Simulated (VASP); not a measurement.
# MnO2 (I4/m) in VASP: single point with PBE

Aim: the single point of MnO2 with PBE.

All numbers are computed with VASP 6.6.1; they aren't measurements. Logs are shortened: lines on timing, memory, paths and dates and some standing lists are left out, and cuts for length are marked.

### 1 The cell of the first run

It takes space group I4/m (No. 87, tetragonal). Conventional cell: a = 9.815 Å, b = 9.815 Å, c = 2.847 Å, α = 90.00°, β = 90.00°, γ = 90.00°. Within 2.5 Å of Mn (site symmetry m) lie 6 O at 1.88 to 1.90 Å. Within 2.5 Å of O (site symmetry m) lie 3 Mn at 1.89 to 1.90 Å and 1 O at 2.48 Å. O (site symmetry m) has 3 Mn at 1.88 to 1.90 Å and 3 O at 2.43 to 2.48 Å within 2.5 Å.

### 2 Single point, PBE

File INCAR:

```
PREC = Accurate ; ENCUT = 520
EDIFF = 1E-7 ; ISMEAR = -1
SIGMA = 0.05 ; LREAL = F
LASPH = T ; NELM = 60
ALGO = Fast ; ISIF = 2
LWAVE = F ; LCHARG = T
GGA = PE ; LELF = T
LVHAR = T ; NBANDS = 62
```

File KPOINTS:

```
regular mesh
0
Gamma
  10 10 10
```

File POSCAR:

```
MnO2
1.0
   -4.9075000000      4.9075000000      1.4235000000
    4.9075000000     -4.9075000000      1.4235000000
    4.9075000000      4.9075000000     -1.4235000000
Mn O
4 8
Direct
    0.8300000000      0.6500000000      0.4800000000
    0.6500000000      0.1700000000      0.8200000000
    0.1700000000      0.3500000000      0.5200000000
    0.3500000000      0.8300000000      0.1800000000
    0.4580000000      0.1600000000      0.6180000000
    0.1600000000      0.5420000000      0.7020000000
    0.5420000000      0.8400000000      0.3820000000
    0.8400000000      0.4580000000      0.2980000000
    0.2050000000      0.1600000000      0.3650000000
    0.1600000000      0.7950000000      0.9550000000
    0.7950000000      0.8400000000      0.6350000000
    0.8400000000      0.2050000000      0.0450000000
```

Potentials or basis: VASP PAW PBE potentials, release 64 (Mn_pv, O).

Command:

```console
$ cat potpaw_PBE.64/Mn_pv/POTCAR potpaw_PBE.64/O/POTCAR > POTCAR
$ mpirun -np 1 vasp_std > vasp.out
```

OUTCAR:

```text
PREC = Accurate
   ENCUT = 520
   EDIFF = 1E-7
   ISMEAR = -1
   LREAL = F
   LASPH = T
   NELM = 60
   ISIF = 2
   GGA = PE

 ion  position               nearest neighbor table
   1  0.830  0.650  0.480-   9 1.88   9 1.88   8 1.89  11 1.90   5 1.90   5 1.90   3 2.89   3 2.89

   2  0.650  0.170  0.820-  10 1.88  10 1.88   5 1.89  12 1.90   6 1.90   6 1.90   4 2.89   4 2.89

   3  0.170  0.350  0.520-  11 1.88  11 1.88   6 1.89   9 1.90   7 1.90   7 1.90   1 2.89   1 2.89

   4  0.350  0.830  0.180-  12 1.88  12 1.88   7 1.89  10 1.90   8 1.90   8 1.90   2 2.89   2 2.89

   5  0.458  0.160  0.618-   2 1.89   1 1.90   1 1.90
   6  0.160  0.542  0.702-   3 1.89   2 1.90   2 1.90
   7  0.542  0.840  0.382-   4 1.89   3 1.90   3 1.90
   8  0.840  0.458  0.298-   1 1.89   4 1.90   4 1.90
   9  0.205  0.160  0.365-   1 1.88   1 1.88   3 1.90
  10  0.160  0.795  0.955-   2 1.88   2 1.88   4 1.90
  11  0.795  0.840  0.635-   3 1.88   3 1.88   1 1.90
  12  0.840  0.205  0.045-   4 1.88   4 1.88   2 1.90

  LATTYP: Found a body centered tetragonal cell.
 ALAT       =     9.8150000000
 C/A-ratio  =     0.2900662252

  Lattice vectors:

 A1 = (  -4.9075000000,   4.9075000000,   1.4235000000)
 A2 = (   4.9075000000,  -4.9075000000,   1.4235000000)
 A3 = (   4.9075000000,   4.9075000000,  -1.4235000000)

Analysis of symmetry for initial positions (statically):
=====================================================================
 Subroutine PRICEL returns:
 Original cell was already a primitive cell.

 Routine SETGRP: Setting up the symmetry group for a
 body centered tetragonal supercell.

 Subroutine GETGRP returns: Found  8 space group operations
 (whereof  8 operations were pure point group operations)
 out of a pool of 16 trial point group operations.

The static configuration has the point symmetry C_4h.

Analysis of symmetry for dynamics (positions and initial velocities):
=====================================================================
 Subroutine PRICEL returns:
 Original cell was already a primitive cell.

 Routine SETGRP: Setting up the symmetry group for a
 body centered tetragonal supercell.

 Subroutine GETGRP returns: Found  8 space group operations
 (whereof  8 operations were pure point group operations)
 out of a pool of 16 trial point group operations.

The dynamic configuration has the point symmetry C_4h.

 Subroutine INISYM returns: Found  8 space group operations
 (whereof  8 operations are pure point group operations),
 and found     1 'primitive' translations

----------------------------------------------------------------------------------------

                                     Primitive cell

  volume of cell :     137.1318

  direct lattice vectors                    reciprocal lattice vectors
    -4.907500000  4.907500000  1.423500000     0.000000000  0.101884870  0.351246927
     4.907500000 -4.907500000  1.423500000     0.101884870  0.000000000  0.351246927
     4.907500000  4.907500000 -1.423500000     0.101884870  0.101884870  0.000000000

  length of vectors
     7.084734628  7.084734628  7.084734628     0.365725211  0.365725211  0.144086965

  position of ions in fractional coordinates (direct lattice)
     0.830000000  0.650000000  0.480000000
     0.650000000  0.170000000  0.820000000
     0.170000000  0.350000000  0.520000000
     0.350000000  0.830000000  0.180000000
     0.458000000  0.160000000  0.618000000
     0.160000000  0.542000000  0.702000000
     0.542000000  0.840000000  0.382000000
     0.840000000  0.458000000  0.298000000
     0.205000000  0.160000000  0.365000000
     0.160000000  0.795000000  0.955000000
     0.795000000  0.840000000  0.635000000
     0.840000000  0.205000000  0.045000000

  ion indices of the primitive-cell ions
   primitive index   ion index
                 1           1
                 2           2
                 3           3
                 4           4
                 5           5
                 6           6
                 7           7
                 8           8
                 9           9
                10          10
                11          11
                12          12

----------------------------------------------------------------------------------------

 KPOINTS: regular mesh

Automatic generation of k-mesh.
 Grid dimensions read from file:
 generate k-points for:   10   10   10

 Generating k-lattice:

  Cartesian coordinates                     Fractional coordinates (reciprocal lattice)
     0.000000000  0.010188487  0.035124693     0.100000000  0.000000000  0.000000000
     0.010188487  0.000000000  0.035124693     0.000000000  0.100000000  0.000000000
     0.010188487  0.010188487  0.000000000     0.000000000  0.000000000  0.100000000

  Length of vectors
     0.036572521  0.036572521  0.014408697

  Shift w.r.t. Gamma in fractional coordinates (k-lattice)
     0.000000000  0.000000000  0.000000000

 Subroutine IBZKPT returns following result:
 ===========================================

 Found    144 irreducible k-points:

 Following reciprocal coordinates:
            Coordinates               Weight
  0.000000  0.000000  0.000000      1.000000
  0.100000  0.000000  0.000000      8.000000
  0.200000  0.000000  0.000000      8.000000
  0.300000 -0.000000  0.000000      8.000000
  0.400000 -0.000000  0.000000      8.000000
  0.500000 -0.000000  0.000000      4.000000
[... 16 lines left out ...]
  0.200000  0.200000  0.000000      8.000000
  0.300000  0.200000  0.000000      8.000000
 [... further k-points ...]
   k-points           NKPTS =    144   k-points in BZ     NKDIM =    144   number of bands    NBANDS=     62
   number of dos      NEDOS =    301   number of ions     NIONS =     12
   total plane-waves  NPLWV = 157464
   dimension x,y,z NGX =    54 NGY =   54 NGZ =   54
   dimension x,y,z NGXF=   108 NGYF=  108 NGZF=  108
   ions per type =               4   8
   NGX,Y,Z   is equivalent  to a cutoff of  12.67, 12.67, 12.67 a.u.
   NGXF,Y,Z  is equivalent  to a cutoff of  25.34, 25.34, 25.34 a.u.
 SYSTEM =  unknown system
   PREC   = accura    normal or accurate (medium, high low for compatibility)
   ISTART =      0    job   : 0-new  1-cont  2-samecut
   ICHARG =      2    charge: 1-file 2-atom 10-const
   ISPIN  =      1    spin polarized calculation?
   LNONCOLLINEAR =      F non collinear calculations
   LSORBIT =      F    spin-orbit coupling
   LASPH  =      T    aspherical Exc in radial PAW
   ENCUT  =  520.0 eV  38.22 Ry    6.18 a.u.  13.17 13.17 13.17*2*pi/ulx,y,z
   NELM   =     60;   NELMIN=  2; NELMDL= -5     # of ELM steps
   EDIFF  = 0.1E-06   stopping-criterion for ELM
   LREAL  =      F    real-space projection
   EDIFFG = 0.1E-05   stopping-criterion for IOM
   NSW    =      0    number of steps for IOM
   IBRION =     -1    ionic relax: 0-MD 1-quasi-New 2-CG
   NFREE  =      0    steps in history (QN), initial steepest desc. (CG)
   ISIF   =      2    stress and relaxation
   ISYM   =      2    0-nonsym 1-usesym 2-fastsym
   POTIM  = 0.5000    time-step for ionic-motion
   TEBEG  =    0.0;   TEEND  =   0.0 temperature during run
   PSTRESS=    0.0 pullay stress
   NELECT =     100.0000    total number of electrons
   NUPDOWN=      -1.0000    fix difference up-down
   EMIN   =  10.00;   EMAX   =-10.00  energy-range for DOS
   EFERMI =   0.00;   METHOD = LEGACY
   ISMEAR =    -1;   SIGMA  =   0.05  broadening in eV -4-tet -1-fermi 0-gaus
   EFERMI_NEDOS =   21; number of points for ismear=-14 and -15
   IALGO  =     68    algorithm
   IMIX   =      4    mixing-type and parameters
     AMIX     =   0.40;   BMIX     =  1.00
     AMIX_MAG =   1.60;   BMIX_MAG =  1.00
  volume/ion in A,a.u.               =      11.43        77.12
  Fermi-wavevector in a.u.,A,eV,Ry     =   1.473541  2.784588 29.542632  2.171322
  Thomas-Fermi vector in A             =   2.588421
   LORBIT       =      0    0 simple, 1 ext, 2 COOP (PROOUT), +10 PAW based schemes
   GGA     = PE    functional components
   LHFCALC =     F    Hartree Fock is set to
   AEXX    =    0.0000 exact exchange contribution
   IVDW    =     0    specifies the selected vdW correction
   LEPSILON=     F    determine dielectric tensor
   LRPA    =     F    only Hartree local field effects (RPA)
 non-spin polarized calculation
 RMM-DIIS sequential band-by-band and
  energy-cutoff  :      520.00
  volume of cell :      137.13
 maximum number of plane-waves:      3722
 NGX is ok and might be reduce to    54
   NGX = 27   NGY = 27   NGZ = 27

 number of electron     100.0000011 magnetization

 Free energy of the ion-electron system (eV)
  ---------------------------------------------------
  ext. energy  EPLUGINS =         0.00000000
  ---------------------------------------------------
  free energy    TOTEN  =       -92.16218035 eV

  energy without entropy =      -92.00440601  energy(sigma->0) =      -92.08329318

 E-fermi :   3.1002     XC(G=0): -10.3460

 val. band max:        3.0994844303   @ k =  -0.4000   0.5000   0.4000
 cond. band min:       3.1003539603   @ k =  -0.3000  -0.3000   0.2000
 fundamental gap:      0.0008695300
 Fermi energy:         3.1002215309

 k-point     1 :       0.0000    0.0000    0.0000
  band No.  band energies     occupation
      1     -45.8245      2.00000
      2     -45.8119      2.00000
      3     -45.7544      2.00000
      4     -45.7544      2.00000
      5     -45.7298      2.00000
      6     -45.7172      2.00000
[... 54 lines left out ...]
     61       6.3862      0.00000
     62       6.3867      0.00000

 k-point     2 :       0.1000    0.0000    0.0000
  band No.  band energies     occupation
      1     -45.8213      2.00000
      2     -45.8106      2.00000
      3     -45.7554      2.00000
      4     -45.7553      2.00000
      5     -45.7293      2.00000
      6     -45.7291      2.00000
[... 1419 lines left out ...]
     61       6.2675      0.00000
     62       6.3386      0.00000

 k-point    24 :       0.3000    0.2000    0.0000
  band No.  band energies     occupation
      1     -45.8480      2.00000
      2     -45.8454      2.00000
      3     -45.8450      2.00000
      4     -45.8423      2.00000
      5     -45.7618      2.00000
      6     -45.7589      2.00000
[... 54 lines left out ...]
     61       6.2448      0.00000
     62       6.4849      0.00000

 [... further k-points ...]
[... 5 lines left out ...]
  --------------------------------------------------------------------------------------
  -------------------------------------------------------------------------------------
  Total       -2.8843701     -2.8843701     -4.8910859     -0.0000005      0.0000000      0.0000000
  in kB      -33.6995025    -33.6995025    -57.1449422     -0.0000054      0.0000000      0.0000000
  external PRESSURE =     -41.5146491 kB  Pullay stress =       0.0000000 kB

 VOLUME and BASIS-vectors are now :
 -----------------------------------------------------------------------------
  energy-cutoff  :      520.00
  volume of cell :      137.13
      direct lattice vectors                 reciprocal lattice vectors
    -4.907500000  4.907500000  1.423500000     0.000000000  0.101884870  0.351246927
     4.907500000 -4.907500000  1.423500000     0.101884870  0.000000000  0.351246927
     4.907500000  4.907500000 -1.423500000     0.101884870  0.101884870  0.000000000

 POSITION                                       TOTAL-FORCE (eV/Angst)
 -----------------------------------------------------------------------------------
      1.47225      3.23895      1.42350        -1.252341      0.706403     -0.000000
      1.66855      6.37975      0.00000        -0.706403     -1.252341     -0.000000
      3.43525      1.66855      0.00000         1.252341     -0.706403      0.000000
      3.23895     -1.47225      1.42350         0.706403      1.252341      0.000000
      1.57040      4.49527     -0.00000         0.383052      0.296400      0.000000
      5.31973      1.57040      0.00000        -0.296400      0.383052      0.000000
      3.33710      0.41223      1.42350        -0.383052     -0.296400     -0.000000
     -0.41223      3.33710      1.42350         0.296400     -0.383052      0.000000
      1.57040      2.01208     -0.00000        -0.063220      0.054090      0.000000
      7.80293      1.57040     -0.00000        -0.054090     -0.063220      0.000000
      3.33710      2.89542      1.42350         0.063220     -0.054090      0.000000
     -2.89543      3.33710      1.42350         0.054090      0.063220      0.000000
 -----------------------------------------------------------------------------------
    total drift:                                0.000000      0.000000      0.000000

  FREE ENERGIE OF THE ION-ELECTRON SYSTEM (eV)
  ---------------------------------------------------
  free  energy   TOTEN  =       -92.1621803461 eV

  energy  without entropy=      -92.0044060094  energy(sigma->0) =      -92.08329318
```

Wall time 1.6 h (1 thread of Oxide Virtual Turin-like, shared host); peak memory 0.95 GiB.

What came out:

| Item | Value |
| --- | --- |
| Free energy | -92.1622 eV |
| Pressure | -4.2 GPa |
| Largest force | 1.438 eV/Å |
| Band gap on the k mesh | zero (bands 50 and 51 overlap by 0.43 eV) |

Forces on the atoms (eV/Å):
```
Mn  -1.252  0.706  0.000
Mn  -0.706 -1.252  0.000
Mn   1.252 -0.706  0.000
Mn   0.706  1.252  0.000
O    0.383  0.296  0.000
O   -0.296  0.383  0.000
O   -0.383 -0.296  0.000
O    0.296 -0.383  0.000
O   -0.063  0.054  0.000
O   -0.054 -0.063  0.000
O    0.063 -0.054  0.000
O    0.054  0.063  0.000
```

Stress tensor (GPa, compression positive):
```
-3.37  0.00  0.00
 0.00 -3.37  0.00
 0.00  0.00 -5.71
```

Levels at points of the mesh, in eV from the Fermi level:
| k point | band 47 | band 48 | band 49 | band 50 | band 51 | band 52 | band 53 | band 54 |
| --- | --- | --- | --- | --- | --- | --- | --- | --- |
| (0.00, 0.00, 0.00) | -0.38 | -0.35 | -0.35 | -0.30 | -0.30 | -0.11 | 0.34 | 0.36 |
| (0.50, 0.00, 0.00) | -0.46 | -0.35 | -0.12 | -0.11 | -0.07 | -0.04 | 0.51 | 0.55 |
| (0.50, 0.50, 0.00) | -0.58 | -0.38 | -0.31 | -0.20 | -0.12 | -0.01 | 0.01 | 0.43 |
| (0.50, 0.50, 0.50) | -0.49 | -0.40 | -0.37 | -0.22 | -0.22 | -0.13 | 0.14 | 0.74 |

Caveat: the cell stands under tension; the run has no spin polarisation; semilocal functionals often make such compounds metallic where correlation or magnetic order opens a gap, which also shifts bond lengths; forces of over 1 eV/Å act on the atoms, so gaps and moduli don't describe the material at rest. With open d or f shells a metallic result of PBE can be an artefact of self-interaction; +U or a hybrid may open a gap.
